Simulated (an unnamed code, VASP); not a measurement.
# CS2 in VASP and in the unnamed code

```xyz
6
Lattice="3.6458 -2.9943 0.0000 3.6458 2.9943 0.0000 0.0000 0.0000 9.8513" Properties=species:S:1:pos:R:3 pbc="T T T"
S     3.6458    1.9073    8.7368
S     3.6458    1.0871    3.8111
S     3.6458   -1.0871    6.0401
S     3.6458   -1.9073    1.1145
C     3.6458    0.0000    4.9256
C     0.0000    0.0000    0.0000
```

Alike in both runs: functional PBE; k mesh 6 × 6 × 3; occupations fermi-dirac, width 0.05 eV; no spin polarisation.

|  | VASP | unnamed code |
| --- | --- | --- |
| version | VASP 6.6.1 | unnamed code |
| potentials or method | VASP PAW PBE potentials, release 64 (S, C_h) | unnamed-code PAW |
| plane-wave cutoff (eV) | 1300 | 420 |
| valence electrons in the cell | 32 | 32 |
| task | single point | band structure |

The unnamed code gave:

```
gap on the k mesh at the Fermi level (eV)                     : 3.41
least direct gap on the mesh (eV)                             : 3.41
pressure (GPa)                                                : 0.4
traceless stress, the component that is largest in VASP (GPa) : -0.40
rms of the force components (eV/Å)                            : 0.121
```

**Question.** Which values does VASP return?

**Answer.** gap on the k mesh at the Fermi level (eV): 3.43; least direct gap on the mesh (eV): 3.43; pressure (GPa): 0.0; traceless stress, the component that is largest in VASP (GPa): 0.03; rms of the force components (eV/Å): 0.010.

Atom by atom the forces differ by 0.132 eV/Å (rms over components). One of these differences is far larger than is usual between the two programs; its cause wasn't traced. With one functional, cell and mesh, what is left measures potentials, basis and numerics.

Cost of the runs:

- unnamed code: 17 s of wall time on 2 threads of an Arm Neoverse V1, started by `dft run input.yaml --threads 2 --pin off --max-ram 5632MiB --backend cpu --events-out ev --progress --plain --runs-dir out`.

Each time is that of a single run on a host shared with other jobs, which can slow it. A run may also have computed things that aren't shown. The unnamed code was a development build.
